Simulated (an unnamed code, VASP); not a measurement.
## Ba2TeS in VASP and in the unnamed code

File POSCAR:

```
Ba2TeS
1.0
    4.6948391544      0.0000000000      0.0000000000
    0.0000000000      4.6948391544      0.0000000000
    0.0000000000      0.0000000000      6.6454830072
S Ba Te
1 2 1
Direct
    0.0000000000      0.0000000000      0.0000000000
    0.0000000000      0.0000000000      0.5000000000
    0.5000000000      0.5000000000      0.0000000000
    0.5000000000      0.5000000000      0.5000000000
```

Contents of INCAR.step1:

```
SYSTEM = Ba2TeS
PREC = Accurate
ENCUT = 520
ISMEAR = 0
SIGMA = 0.01
LREAL = .FALSE.
LASPH = .TRUE.
NELM = 100
NBANDS = 24
GGA = PE
ALGO = Normal
EDIFF = 1E-4
LWAVE = .TRUE.
LCHARG = .FALSE.
```

Contents of INCAR.step2:

```
SYSTEM = Ba2TeS
PREC = Accurate
ENCUT = 520
EDIFF = 1E-7
ISMEAR = 0
SIGMA = 0.01
LREAL = .FALSE.
LASPH = .TRUE.
NELM = 100
ALGO = Normal
ISIF = 2
LWAVE = .FALSE.
LCHARG = .FALSE.
METAGGA = R2SCAN
LMIXTAU = .TRUE.
NBANDS = 24
ISTART = 1
```

KPOINTS

```
Automatic mesh
0
G
  4 4 4
  0 0 0
```

Input for the unnamed code:

```yaml
crystal:
  lattice:
    - [4.6948391544, 0.0, 0.0]
    - [0.0, 4.6948391544, 0.0]
    - [0.0, 0.0, 6.6454830072]
  atoms:
    - { symbol: S, position: [0.0, 0.0, 0.0] }
    - { symbol: Ba, position: [0.0, 0.0, 0.5] }
    - { symbol: Te, position: [0.5, 0.5, 0.5] }
    - { symbol: Ba, position: [0.5, 0.5, 0.0] }
kpoints:
  mp_grid: { grid: [4, 4, 4] }
hamiltonian:
  xc: r2scan
scf:
  occupations: { method: fixed }
  n_extra_bands: 5
output:
  forces: true
  stress: true
  eigenvalues: true
```

Alike in both runs: task single point; functional r2SCAN; k mesh 4 × 4 × 4; no spin polarisation.

```csv
,VASP,unnamed code
version,VASP 6.6.1,unnamed code
potentials or method,"VASP PAW PBE potentials, release 64 (S, Ba_sv, Te)","plane waves, PAW"
plane-wave cutoff (eV),520,500
occupations,"gaussian, width 0.01 eV",fixed
valence electrons in the cell,32,42
```

```csv
,VASP,unnamed code,unnamed code less VASP
gap on the k mesh at the Fermi level (eV),1.91,2.00,+0.100
pressure (GPa),3.1,2.6,-0.51
```

VASP's potentials were made for PBE, not for r2SCAN. VASP's potentials hold 32 valence electrons a cell and the unnamed code's 42, so a difference there can come from the potentials and not from the codes.

Spin-orbit coupling is off throughout.

Cost of the runs:

- unnamed code: 12 s of wall time on 2 threads of an Arm Neoverse N1, started by `dft run input.yaml --threads 2 --pin off --max-ram 2764MiB --backend cpu --events-out ev --progress --plain --runs-dir out`.

Each time is that of a single run on a host shared with other jobs, which can slow it. A run may also have computed things that aren't shown. The unnamed code was a development build. These times show the scale of the cost.
